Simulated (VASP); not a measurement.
The system is BAs.

```
B As
1.0
    -0.01595    2.37592    2.37592
     2.37592   -0.01595    2.37592
     2.37592    2.37592   -0.01595
B As
1 1
Direct
  0.99971 0.99971 0.99971
  0.25029 0.25029 0.25029
```

This cell differs from its parent crystal: strain along [111] -1.0%.

Base run:

```yaml
Program: VASP 6.6.1
Functional: PBE
Potentials_or_basis: VASP PAW PBE potentials, release 64 (B, As)
Cutoff: 520 eV
k_mesh: 6 × 6 × 6
Occupations: gaussian, width 0.01 eV
Spin: no spin polarisation
```

Its results: band gap on the k mesh 1.22 eV (least direct gap 3.18 eV); pressure 4.3 GPa; largest force 0.011 eV/Å.

The run is repeated on the same cell with these changes: k mesh from 6 × 6 × 6 to 10 × 10 × 10; occupations from gaussian, width 0.01 eV to fermi-dirac, width 0.02 eV. What comes out?

Band gap on the k mesh 1.11 eV (least direct gap 3.18 eV); pressure 4.3 GPa; largest force 0.012 eV/Å.

Caveats: the cell stands under pressure.

A k mesh can miss the band edges.

Time and hardware: of two timed runs behind this (PBE single point; inputs of 2 atoms), the shorter took 12 s of wall time and the longer 38 s, on one MPI rank of Intel Xeon Platinum 8488C (Sapphire Rapids). Launch command: `mpirun -np 1 vasp_std > vasp.out`. The hosts were shared with other jobs.
